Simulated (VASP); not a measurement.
# Rb3Cd (Pm-3m) in VASP: single point with LDA

Aim: the single point of Rb3Cd with LDA.

Everything below comes from runs of VASP 6.6.1. Logs are shortened: lines on timing, memory, paths and dates and some standing lists are left out, and cuts for length are marked.

### 1 The cell of the first run

Symmetry: Pm-3m, No. 221, cubic system. The conventional cell has a = 6.313 Å, b = 6.313 Å, c = 6.313 Å, α = 90.00°, β = 90.00°, γ = 90.00°. Within 5.9 Å of Rb (site symmetry 4/mmm) lie 8 Rb at 4.46 Å and 4 Cd at 4.46 Å. Cd (site symmetry m-3m) has 12 Rb at 4.46 Å within 5.9 Å.

### 2 Single point, LDA

Input file INCAR:

```
PREC = Accurate
ENCUT = 500
EDIFF = 1E-6
ISMEAR = 0
SIGMA = 0.05
LREAL = F
LASPH = T
NELM = 120
ALGO = Normal
ISIF = 2
LWAVE = F
LCHARG = T
GGA = CA
LELF = T
LVHAR = T
NBANDS = 28
GGA_COMPAT = F
```

Input file KPOINTS:

```
regular mesh
0
Gamma
  6 6 6
```

Input file POSCAR:

```
Rb3Cd
1.0
    6.3125020000      0.0000000000      0.0000000000
    0.0000000000      6.3125020000      0.0000000000
    0.0000000000      0.0000000000      6.3125020000
Rb Cd
3 1
Direct
    0.0000000000      0.5000000000      0.5000000000
    0.5000000000      0.0000000000      0.5000000000
    0.5000000000      0.5000000000      0.0000000000
    0.0000000000      0.0000000000      0.0000000000
```

Potentials or basis: VASP PAW LDA potentials, release 64 (Rb_sv, Cd).

On the command line:

```console
$ cat potpaw_LDA.64/Rb_sv/POTCAR potpaw_LDA.64/Cd/POTCAR > POTCAR
$ mpirun -np 1 vasp_std > vasp.out
```

OUTCAR:

```text
PREC = Accurate
   ENCUT = 500
   EDIFF = 1E-6
   ISMEAR = 0
   LREAL = F
   LASPH = T
   NELM = 120
   ISIF = 2
   GGA = CA

 ion  position               nearest neighbor table
   1  0.000  0.500  0.500-   2 4.46   3 4.46   4 4.46   3 4.46   4 4.46   2 4.46   4 4.46   4 4.46
                             2 4.46   3 4.46   3 4.46   2 4.46
   2  0.500  0.000  0.500-   1 4.46   3 4.46   4 4.46   3 4.46   4 4.46   1 4.46   3 4.46   3 4.46
                             1 4.46   4 4.46   4 4.46   1 4.46
   3  0.500  0.500  0.000-   1 4.46   2 4.46   4 4.46   1 4.46   2 4.46   2 4.46   4 4.46   2 4.46
                             1 4.46   4 4.46   1 4.46   4 4.46
   4  0.000  0.000  0.000-   1 4.46   2 4.46   3 4.46   1 4.46   2 4.46   1 4.46   3 4.46   1 4.46
                             2 4.46   3 4.46   2 4.46   3 4.46

  LATTYP: Found a simple cubic cell.
 ALAT       =     6.3125020000

  Lattice vectors:

 A1 = (   6.3125020000,   0.0000000000,   0.0000000000)
 A2 = (   0.0000000000,   6.3125020000,   0.0000000000)
 A3 = (   0.0000000000,   0.0000000000,   6.3125020000)

Analysis of symmetry for initial positions (statically):
=====================================================================
 Subroutine PRICEL returns:
 Original cell was already a primitive cell.

 Routine SETGRP: Setting up the symmetry group for a
 simple cubic supercell.

 Subroutine GETGRP returns: Found 48 space group operations
 (whereof 48 operations were pure point group operations)
 out of a pool of 48 trial point group operations.

The static configuration has the point symmetry O_h .

Analysis of symmetry for dynamics (positions and initial velocities):
=====================================================================
 Subroutine PRICEL returns:
 Original cell was already a primitive cell.

 Routine SETGRP: Setting up the symmetry group for a
 simple cubic supercell.

 Subroutine GETGRP returns: Found 48 space group operations
 (whereof 48 operations were pure point group operations)
 out of a pool of 48 trial point group operations.

The dynamic configuration has the point symmetry O_h .

 Subroutine INISYM returns: Found 48 space group operations
 (whereof 48 operations are pure point group operations),
 and found     1 'primitive' translations

----------------------------------------------------------------------------------------

                                     Primitive cell

  volume of cell :     251.5386

  direct lattice vectors                    reciprocal lattice vectors
     6.312502000  0.000000000  0.000000000     0.158415791  0.000000000  0.000000000
     0.000000000  6.312502000  0.000000000     0.000000000  0.158415791  0.000000000
     0.000000000  0.000000000  6.312502000     0.000000000  0.000000000  0.158415791

  length of vectors
     6.312502000  6.312502000  6.312502000     0.158415791  0.158415791  0.158415791

  position of ions in fractional coordinates (direct lattice)
     0.000000000  0.500000000  0.500000000
     0.500000000  0.000000000  0.500000000
     0.500000000  0.500000000  0.000000000
     0.000000000  0.000000000  0.000000000

  ion indices of the primitive-cell ions
   primitive index   ion index
                 1           1
                 2           2
                 3           3
                 4           4

----------------------------------------------------------------------------------------

 KPOINTS: regular mesh

Automatic generation of k-mesh.
 Grid dimensions read from file:
 generate k-points for:    6    6    6

 Generating k-lattice:

  Cartesian coordinates                     Fractional coordinates (reciprocal lattice)
     0.026402632  0.000000000  0.000000000     0.166666667  0.000000000  0.000000000
     0.000000000  0.026402632  0.000000000     0.000000000  0.166666667  0.000000000
     0.000000000  0.000000000  0.026402632     0.000000000  0.000000000  0.166666667

  Length of vectors
     0.026402632  0.026402632  0.026402632

  Shift w.r.t. Gamma in fractional coordinates (k-lattice)
     0.000000000  0.000000000  0.000000000

 Subroutine IBZKPT returns following result:
 ===========================================

 Found     20 irreducible k-points:

 Following reciprocal coordinates:
            Coordinates               Weight
  0.000000  0.000000  0.000000      1.000000
  0.166667  0.000000  0.000000      6.000000
  0.333333  0.000000  0.000000      6.000000
  0.500000  0.000000  0.000000      3.000000
  0.166667  0.166667  0.000000     12.000000
  0.333333  0.166667  0.000000     24.000000
[... 12 lines left out ...]
  0.500000  0.500000  0.333333      6.000000
  0.500000  0.500000  0.500000      1.000000
   k-points           NKPTS =     20   k-points in BZ     NKDIM =     20   number of bands    NBANDS=     28
   number of dos      NEDOS =    301   number of ions     NIONS =      4
   total plane-waves  NPLWV = 110592
   dimension x,y,z NGX =    48 NGY =   48 NGZ =   48
   dimension x,y,z NGXF=    96 NGYF=   96 NGZF=   96
   ions per type =               3   1
   NGX,Y,Z   is equivalent  to a cutoff of  12.64, 12.64, 12.64 a.u.
   NGXF,Y,Z  is equivalent  to a cutoff of  25.28, 25.28, 25.28 a.u.
 SYSTEM =  unknown system
   PREC   = accura    normal or accurate (medium, high low for compatibility)
   ISTART =      0    job   : 0-new  1-cont  2-samecut
   ICHARG =      2    charge: 1-file 2-atom 10-const
   ISPIN  =      1    spin polarized calculation?
   LNONCOLLINEAR =      F non collinear calculations
   LSORBIT =      F    spin-orbit coupling
   LASPH  =      T    aspherical Exc in radial PAW
   ENCUT  =  500.0 eV  36.75 Ry    6.06 a.u.  11.51 11.51 11.51*2*pi/ulx,y,z
   NELM   =    120;   NELMIN=  2; NELMDL= -5     # of ELM steps
   EDIFF  = 0.1E-05   stopping-criterion for ELM
   LREAL  =      F    real-space projection
   EDIFFG = 0.1E-04   stopping-criterion for IOM
   NSW    =      0    number of steps for IOM
   IBRION =     -1    ionic relax: 0-MD 1-quasi-New 2-CG
   NFREE  =      0    steps in history (QN), initial steepest desc. (CG)
   ISIF   =      2    stress and relaxation
   ISYM   =      2    0-nonsym 1-usesym 2-fastsym
   POTIM  = 0.5000    time-step for ionic-motion
   TEBEG  =    0.0;   TEEND  =   0.0 temperature during run
   PSTRESS=    0.0 pullay stress
   NELECT =      39.0000    total number of electrons
   NUPDOWN=      -1.0000    fix difference up-down
   EMIN   =  10.00;   EMAX   =-10.00  energy-range for DOS
   EFERMI =   0.00;   METHOD = LEGACY
   ISMEAR =     0;   SIGMA  =   0.05  broadening in eV -4-tet -1-fermi 0-gaus
   EFERMI_NEDOS =   21; number of points for ismear=-14 and -15
   IALGO  =     38    algorithm
   IMIX   =      4    mixing-type and parameters
     AMIX     =   0.40;   BMIX     =  1.00
     AMIX_MAG =   1.60;   BMIX_MAG =  1.00
  volume/ion in A,a.u.               =      62.88       424.37
  Fermi-wavevector in a.u.,A,eV,Ry     =   0.879484  1.661985 10.524010  0.773493
  Thomas-Fermi vector in A             =   1.999714
   LORBIT       =      0    0 simple, 1 ext, 2 COOP (PROOUT), +10 PAW based schemes
   GGA     = CA    functional components
   LHFCALC =     F    Hartree Fock is set to
   AEXX    =    0.0000 exact exchange contribution
   IVDW    =     0    specifies the selected vdW correction
   LEPSILON=     F    determine dielectric tensor
   LRPA    =     F    only Hartree local field effects (RPA)
 non-spin polarized calculation
 Gauss-broadening in eV      SIGMA  =   0.05
  energy-cutoff  :      500.00
  volume of cell :      251.54
 maximum number of plane-waves:      6432
 NGX is ok and might be reduce to    48

 number of electron      39.0000014 magnetization

 Free energy of the ion-electron system (eV)
  ---------------------------------------------------
  ext. energy  EPLUGINS =         0.00000000
  ---------------------------------------------------
  free energy    TOTEN  =        -4.21056609 eV

  energy without entropy =       -4.20641742  energy(sigma->0) =       -4.20849175

 E-fermi :   0.3101     XC(G=0):  -6.6878

 val. band max:        0.2774959142   @ k =   0.5000   0.5000   0.0000
 cond. band min:       0.3412806899   @ k =   0.3333   0.1667   0.1667
 fundamental gap:      0.0637847758
 Fermi energy:         0.3101147336

 k-point     1 :       0.0000    0.0000    0.0000
  band No.  band energies     occupation
      1     -28.3997      2.00000
      2     -28.3781      2.00000
      3     -28.3781      2.00000
      4     -12.6699      2.00000
      5     -12.6699      2.00000
      6     -12.6699      2.00000
[... 20 lines left out ...]
     27       2.4763      0.00000
     28       2.7620      0.00000

 k-point     2 :       0.1667    0.0000    0.0000
  band No.  band energies     occupation
      1     -28.3985      2.00000
      2     -28.3794      2.00000
      3     -28.3781      2.00000
      4     -12.6622      2.00000
      5     -12.6622      2.00000
      6     -12.6578      2.00000
[... 20 lines left out ...]
     27       2.5433      0.00000
     28       2.8323      0.00000

 k-point     3 :       0.3333    0.0000    0.0000
  band No.  band energies     occupation
      1     -28.3952      2.00000
      2     -28.3827      2.00000
      3     -28.3781      2.00000
      4     -12.6444      2.00000
      5     -12.6444      2.00000
      6     -12.6240      2.00000
[... 20 lines left out ...]
     27       2.7134      0.00000
     28       3.2283      0.00000

 k-point     4 :       0.5000    0.0000    0.0000
  band No.  band energies     occupation
      1     -28.3925      2.00000
      2     -28.3853      2.00000
      3     -28.3781      2.00000
      4     -12.6335      2.00000
      5     -12.6335      2.00000
      6     -12.5876      2.00000
[... 454 lines left out ...]
     27       3.7440      0.00000
     28       3.8980      0.00000

 k-point    19 :       0.5000    0.5000    0.3333
  band No.  band energies     occupation
      1     -28.3853      2.00000
      2     -28.3852      2.00000
      3     -28.3852      2.00000
      4     -12.7568      2.00000
      5     -12.6232      2.00000
      6     -12.6102      2.00000
[... 20 lines left out ...]
     27       3.9224      0.00000
     28       4.0287      0.00000

 k-point    20 :       0.5000    0.5000    0.5000
  band No.  band energies     occupation
      1     -28.3852      2.00000
      2     -28.3852      2.00000
      3     -28.3852      2.00000
      4     -12.7732      2.00000
      5     -12.6227      2.00000
      6     -12.6227      2.00000
[... 20 lines left out ...]
     27       4.0655      0.00000
     28       4.0868      0.00000

------------------------ aborting loop because EDIFF is reached ----------------------------------------

  FORCE on cell =-STRESS in cart. coord.  units (eV):
  Direction    XX          YY          ZZ          XY          YZ          ZX
  --------------------------------------------------------------------------------------
  -------------------------------------------------------------------------------------
  Total       -1.2742042     -1.2742042     -1.2742042      0.0000000      0.0000000     -0.0000000
  in kB       -8.1160556     -8.1160556     -8.1160556      0.0000000      0.0000000     -0.0000000
  external PRESSURE =      -8.1160556 kB  Pullay stress =       0.0000000 kB

 VOLUME and BASIS-vectors are now :
 -----------------------------------------------------------------------------
  energy-cutoff  :      500.00
  volume of cell :      251.54
      direct lattice vectors                 reciprocal lattice vectors
     6.312502000  0.000000000  0.000000000     0.158415791  0.000000000  0.000000000
     0.000000000  6.312502000  0.000000000     0.000000000  0.158415791  0.000000000
     0.000000000  0.000000000  6.312502000     0.000000000  0.000000000  0.158415791

 POSITION                                       TOTAL-FORCE (eV/Angst)
 -----------------------------------------------------------------------------------
      0.00000      3.15625      3.15625         0.000000      0.000000      0.000000
      3.15625      0.00000      3.15625         0.000000      0.000000      0.000000
      3.15625      3.15625      0.00000         0.000000      0.000000      0.000000
      0.00000      0.00000      0.00000         0.000000      0.000000      0.000000
 -----------------------------------------------------------------------------------
    total drift:                                0.000000      0.000000     -0.000000

  FREE ENERGIE OF THE ION-ELECTRON SYSTEM (eV)
  ---------------------------------------------------
  free  energy   TOTEN  =        -4.2105660879 eV

  energy  without entropy=       -4.2064174196  energy(sigma->0) =       -4.20849175
```

It took 3.5 min on 1 thread of Intel Xeon 8481C, shared host; peak memory 0.32 GiB.

Results:

* Free energy: -4.2106 eV
* Pressure: -0.8 GPa
* Band gap on the k mesh: zero (an odd number of electrons rules out a gap without spin polarisation)

Levels at points of the mesh, in eV from the Fermi level:
```tsv
k point	band 15	band 16	band 17	band 18	band 19	band 20	band 21	band 22	band 23	band 24
(0.00, 0.00, 0.00)	-8.72	-8.72	-8.72	-3.80	-0.79	1.07	1.07	1.07	1.20	1.20
(0.50, 0.00, 0.00)	-8.72	-8.72	-8.72	-3.39	-1.44	0.74	0.86	0.86	1.31	2.06
(0.50, 0.50, 0.00)	-8.72	-8.72	-8.72	-3.20	-0.61	-0.61	-0.03	0.85	2.17	2.27
(0.50, 0.50, 0.50)	-8.72	-8.72	-8.72	-3.19	0.29	0.29	0.29	0.44	0.44	0.44
```

The gap in the log of VASP goes by the Fermi energy; the results here count the filled bands.